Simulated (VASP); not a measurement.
# Ga (P2_1/m) in VASP: single point with LDA

Aim: the single point of Ga with LDA.

Program: VASP 6.6.1. These are calculated values, not measurements. Logs are shortened: lines on timing, memory, paths and dates and some standing lists are left out, and cuts for length are marked.

## (1) The cell of the first run

The structure is monoclinic, space group P2_1/m (No. 11). Conventional cell: a = 2.917 Å, b = 3.446 Å, c = 4.421 Å, α = 90.00°, β = 108.61°, γ = 90.00°. Within 3.7 Å of Ga (site symmetry m) lie 10 Ga at 2.84 to 3.45 Å.

## (2) Single point, LDA (strained)

INCAR reads:

```
SYSTEM = Ga
PREC = Accurate
ENCUT = 520
EDIFF = 1E-6
ISMEAR = 0
SIGMA = 0.1
LREAL = .FALSE.
LASPH = .TRUE.
NELM = 80
ALGO = Fast
ISIF = 2
LWAVE = .FALSE.
LCHARG = .FALSE.
NBANDS = 20
```

KPOINTS reads:

```
regular mesh
0
G
  16 12 10
  0 0 0
```

POSCAR reads:

```
Ga
1.0
    2.9173154049      0.0000000000      0.0000000000
    0.0000000000      3.4456564134      0.0000000000
   -1.4105892192      0.0000000000      4.1897469324
Ga
2
Direct
    0.8654037300      0.2500000000      0.2298331700
    0.1345962700      0.7500000000      0.7701668300
```

Potentials or basis: VASP PAW LDA potentials, release 64 (Ga_d).

On the command line:

```bash
cat potpaw_LDA.64/Ga_d/POTCAR > POTCAR
mpirun -np 1 vasp_std > vasp.out
```

OUTCAR:

```text
SYSTEM = Ga
   PREC = Accurate
   ENCUT = 520
   EDIFF = 1E-6
   ISMEAR = 0
   LREAL = .FALSE.
   LASPH = .TRUE.
   NELM = 80
   ISIF = 2

 ion  position               nearest neighbor table
   1  0.865  0.250  0.230-   2 2.84   2 2.84
   2  0.135  0.750  0.770-   1 2.84   1 2.84

  LATTYP: Found a simple monoclinic cell.
 ALAT       =     2.9173154049
 B/A-ratio  =     1.1811052064
 C/A-ratio  =     1.5153762184
 COS(beta)  =    -0.3190778872

  Lattice vectors:

 A1 = (   2.9173154049,   0.0000000000,   0.0000000000)
 A2 = (   0.0000000000,   3.4456564134,   0.0000000000)
 A3 = (  -1.4105892192,   0.0000000000,   4.1897469324)

Analysis of symmetry for initial positions (statically):
=====================================================================
 Subroutine PRICEL returns:
 Original cell was already a primitive cell.

 Routine SETGRP: Setting up the symmetry group for a
 simple monoclinic supercell.

 Subroutine GETGRP returns: Found  4 space group operations
 (whereof  2 operations were pure point group operations)
 out of a pool of  4 trial point group operations.

The static configuration has the point symmetry S_2 .
 The point group associated with its full space group is C_2h.

Analysis of symmetry for dynamics (positions and initial velocities):
=====================================================================
 Subroutine PRICEL returns:
 Original cell was already a primitive cell.

 Routine SETGRP: Setting up the symmetry group for a
 simple monoclinic supercell.

 Subroutine GETGRP returns: Found  4 space group operations
 (whereof  2 operations were pure point group operations)
 out of a pool of  4 trial point group operations.

The dynamic configuration has the point symmetry S_2 .
 The point group associated with its full space group is C_2h.

 Subroutine INISYM returns: Found  4 space group operations
 (whereof  2 operations are pure point group operations),
 and found     1 'primitive' translations

----------------------------------------------------------------------------------------

                                     Primitive cell

  volume of cell :      42.1156

  direct lattice vectors                    reciprocal lattice vectors
     2.917315405  0.000000000  0.000000000     0.342780900  0.000000000  0.115406264
     0.000000000  3.445656413  0.000000000     0.000000000  0.290220463  0.000000000
    -1.410589219  0.000000000  4.189746932     0.000000000  0.000000000  0.238677900

  length of vectors
[... 81 lines left out ...]
   NELM   =     80;   NELMIN=  2; NELMDL= -5     # of ELM steps
   EDIFF  = 0.1E-05   stopping-criterion for ELM
   LREAL  =      F    real-space projection
   EDIFFG = 0.1E-04   stopping-criterion for IOM
   NSW    =      0    number of steps for IOM
   IBRION =     -1    ionic relax: 0-MD 1-quasi-New 2-CG
   NFREE  =      0    steps in history (QN), initial steepest desc. (CG)
   ISIF   =      2    stress and relaxation
   ISYM   =      2    0-nonsym 1-usesym 2-fastsym
   POTIM  = 0.5000    time-step for ionic-motion
   TEBEG  =    0.0;   TEEND  =   0.0 temperature during run
   PSTRESS=    0.0 pullay stress
   NELECT =      26.0000    total number of electrons
   NUPDOWN=      -1.0000    fix difference up-down
   EMIN   =  10.00;   EMAX   =-10.00  energy-range for DOS
   EFERMI =   0.00;   METHOD = LEGACY
   ISMEAR =     0;   SIGMA  =   0.10  broadening in eV -4-tet -1-fermi 0-gaus
   EFERMI_NEDOS =   21; number of points for ismear=-14 and -15
   IALGO  =     68    algorithm
   IMIX   =      4    mixing-type and parameters
     AMIX     =   0.40;   BMIX     =  1.00
     AMIX_MAG =   1.60;   BMIX_MAG =  1.00
  volume/ion in A,a.u.               =      21.06       142.11
  Fermi-wavevector in a.u.,A,eV,Ry     =   1.393964  2.634210 26.437966  1.943136
  Thomas-Fermi vector in A             =   2.517559
   LORBIT       =      0    0 simple, 1 ext, 2 COOP (PROOUT), +10 PAW based schemes
   GGA     = CA    functional components
   LHFCALC =     F    Hartree Fock is set to
   AEXX    =    0.0000 exact exchange contribution
   IVDW    =     0    specifies the selected vdW correction
   LEPSILON=     F    determine dielectric tensor
   LRPA    =     F    only Hartree local field effects (RPA)
 non-spin polarized calculation
 RMM-DIIS sequential band-by-band and
 Gauss-broadening in eV      SIGMA  =   0.10
  energy-cutoff  :      520.00
  volume of cell :       42.12
 maximum number of plane-waves:      1161
 NGX is ok and might be reduce to    24

 number of electron      25.9999995 magnetization

 Free energy of the ion-electron system (eV)
  ---------------------------------------------------
  ext. energy  EPLUGINS =         0.00000000
  ---------------------------------------------------
  free energy    TOTEN  =        -6.94710978 eV

  energy without entropy =       -6.94263921  energy(sigma->0) =       -6.94487450

 E-fermi :   4.2860     XC(G=0): -10.7345

 val. band max:        4.2837688894   @ k =   0.0625   0.0833   0.1000
 cond. band min:       4.2863706522   @ k =  -0.3125   0.2500   0.1000
 fundamental gap:      0.0026017628
 Fermi energy:         4.2859651073

 k-point     1 :       0.0000    0.0000    0.0000
  band No.  band energies     occupation
      1     -10.7954      2.00000
      2     -10.7916      2.00000
      3     -10.7485      2.00000
      4     -10.7401      2.00000
      5     -10.5687      2.00000
      6     -10.5670      2.00000
[... 541 lines left out ...]
     19      13.9493      0.00000
     20      15.0573      0.00000

 [... further k-points ...]

------------------------ aborting loop because EDIFF is reached ----------------------------------------

  FORCE on cell =-STRESS in cart. coord.  units (eV):
  Direction    XX          YY          ZZ          XY          YZ          ZX
  --------------------------------------------------------------------------------------
  -------------------------------------------------------------------------------------
  Total       -2.1815577     -1.9765582     -2.0189984      0.0000000      0.0000000      0.0093188
  in kB      -82.9916001    -75.1929355    -76.8074621      0.0000000      0.0000000      0.3545097
  external PRESSURE =     -78.3306659 kB  Pullay stress =       0.0000000 kB

 VOLUME and BASIS-vectors are now :
 -----------------------------------------------------------------------------
  energy-cutoff  :      520.00
  volume of cell :       42.12
      direct lattice vectors                 reciprocal lattice vectors
     2.917315405  0.000000000  0.000000000     0.342780900  0.000000000  0.115406264
     0.000000000  3.445656413  0.000000000     0.000000000  0.290220463  0.000000000
    -1.410589219  0.000000000  4.189746932     0.000000000  0.000000000  0.238677900

 POSITION                                       TOTAL-FORCE (eV/Angst)
 -----------------------------------------------------------------------------------
      2.20046      0.86141      0.96294        -0.003856      0.000000      0.019185
     -0.69373      2.58424      3.22680         0.003856      0.000000     -0.019185
 -----------------------------------------------------------------------------------
    total drift:                               -0.000000      0.000000      0.000000

  FREE ENERGIE OF THE ION-ELECTRON SYSTEM (eV)
  ---------------------------------------------------
  free  energy   TOTEN  =        -6.9471097770 eV

  energy  without entropy=       -6.9426392139  energy(sigma->0) =       -6.94487450
```

OSZICAR:

```text
N       E                     dE             d eps       ncg     rms          rms(c)
DAV:   1     0.134380207303E+03    0.13438E+03   -0.13350E+04 23740   0.237E+03
DAV:   2     0.536428637923E+01   -0.12902E+03   -0.12596E+03 23680   0.388E+02
DAV:   3    -0.680399143813E+01   -0.12168E+02   -0.12096E+02 25988   0.968E+01
DAV:   4    -0.700267016938E+01   -0.19868E+00   -0.19854E+00 26004   0.136E+01
DAV:   5    -0.700595528264E+01   -0.32851E-02   -0.32850E-02 26092   0.175E+00    0.118E+00
RMM:   6    -0.695836100565E+01    0.47594E-01   -0.77089E-02 31204   0.327E+00    0.610E-01
RMM:   7    -0.694812298447E+01    0.10238E-01   -0.24745E-02 32203   0.133E+00    0.166E-01
RMM:   8    -0.694707246614E+01    0.10505E-02   -0.26874E-03 32761   0.564E-01    0.207E-02
RMM:   9    -0.694710118129E+01   -0.28715E-04   -0.46033E-04 36834   0.255E-01    0.117E-02
RMM:  10    -0.694710831418E+01   -0.71329E-05   -0.10256E-04 36422   0.970E-02    0.375E-03
RMM:  11    -0.694710957644E+01   -0.12623E-05   -0.15567E-05 28584   0.342E-02    0.154E-03
RMM:  12    -0.694710977705E+01   -0.20061E-06   -0.31345E-06 18833   0.200E-02
   1 F= -.69471098E+01 E0= -.69448745E+01  d E =-.447056E-02
```

It took 3.1 min on 1 thread of Intel Xeon Platinum 8488C (Sapphire Rapids), shared host; peak memory 0.45 GiB.

Results:

| Quantity | Value |
| --- | --- |
| Free energy | -6.9471 eV |
| Pressure | -7.8 GPa |
| Largest force | 0.020 eV/Å |
| Band gap on the k mesh | zero (bands 13 and 14 overlap by 7.37 eV) |

Forces in eV/Å, atoms in the order of the input:
```
Ga  -0.004  0.000  0.019
Ga   0.004  0.000 -0.019
```

Caveat: the cell differs from its parent crystal (strained); the cell stands under tension.
